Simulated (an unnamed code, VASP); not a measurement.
PbSe: VASP beside the unnamed code

File INCAR:

```
SYSTEM = PbSe
PREC     = Accurate       ! precision mode
ENCUT    = 500            ! plane-wave cutoff, eV
EDIFF    = 1E-6           ! SCF threshold, eV
ISMEAR   = 0              ! smearing method
SIGMA    = 0.02           ! smearing width, eV
LREAL    = .FALSE.        ! projectors in reciprocal space
LASPH    = .TRUE.         ! aspherical terms in the spheres
NELM     = 120            ! most SCF steps
ALGO     = Normal         ! electronic algorithm
ISIF     = 2              ! what is computed and relaxed
LWAVE    = .FALSE.        ! write WAVECAR
LCHARG   = .FALSE.        ! write CHGCAR
GGA      = PE             ! functional
NBANDS   = 28             ! bands
GGA_COMPAT= .FALSE.
```

Contents of KPOINTS:

```
Automatic mesh
0
G
  8 8 6
  0 0 0
```

The input POSCAR:

```
PbSe
1.0
    2.0654276627     -6.2695075864      0.0000000000
    2.0654276627      6.2695075864      0.0000000000
    0.0000000000      0.0000000000      4.2978861455
Pb Se
2 2
Direct
    0.6299612994      0.3700387006      0.7500000000
    0.3700387006      0.6299612994      0.2500000000
    0.8679684469      0.1320315531      0.7500000000
    0.1320315531      0.8679684469      0.2500000000
```

Input for the unnamed code:

```yaml
crystal:
  lattice:
    - [2.0654276627, -6.2695075864, 0.0]
    - [2.0654276627, 6.2695075864, 0.0]
    - [0.0, 0.0, 4.2978861455]
  atoms:
    - { symbol: Pb, position: [0.6299612994, 0.3700387006, 0.75] }
    - { symbol: Pb, position: [0.3700387006, 0.6299612994, 0.25] }
    - { symbol: Se, position: [0.8679684469, 0.1320315531, 0.75] }
    - { symbol: Se, position: [0.1320315531, 0.8679684469, 0.25] }
basis:
  ecutwfc: 420
kpoints:
  mp_grid: { grid: [8, 8, 6] }
hamiltonian:
  xc: pbe
scf:
  occupations: { method: gaussian, width: 0.02 }
output:
  forces: true
  stress: true
  eigenvalues: true
  populations: true
```

Alike in both runs: task single point; functional PBE; k mesh 8 × 8 × 6; occupations gaussian, width 0.02 eV; no spin polarisation.

|  | VASP | unnamed code |
| --- | --- | --- |
| version | VASP 6.6.1 | unnamed code |
| potentials or method | VASP PAW PBE potentials, release 64 (Pb_d, Se) | scalar-relativistic, plane waves, PAW |
| plane-wave cutoff (eV) | 500 | 420 |
| valence electrons in the cell | 40 | 60 |

The unnamed code gave:

| Item | Value |
| --- | --- |
| gap on the k mesh at the Fermi level (eV) | 0.26 |
| least direct gap on the mesh (eV) | 0.86 |
| pressure (GPa) | 3.9 |
| traceless stress, the component that is largest in VASP (GPa) | -5.40 |
| rms of the force components (eV/Å) | 0.139 |

Task: Estimate VASP's values.

Result: gap on the k mesh at the Fermi level (eV): 0.26; least direct gap on the mesh (eV): 0.85; pressure (GPa): 4.0; traceless stress, the component that is largest in VASP (GPa): -5.40; rms of the force components (eV/Å): 0.137.

Atom by atom the forces differ by 0.002 eV/Å (rms over components). VASP's potentials hold 40 valence electrons a cell and the unnamed code's 60, so a difference there can come from the potentials and not from the codes.

Neither program's run includes spin-orbit coupling.

Time and hardware:

- unnamed code: 43 s of wall time on 1 thread (processor not recorded), started by `dft run input.yaml --threads 1 --pin off --max-ram 1331MiB --backend cpu --events-out ev --progress --plain --runs-dir out`.

Each time is that of a single run on a shared host, so it is rough. A run may also have computed things that aren't shown. The unnamed code was a development build. These times show the scale of the cost.
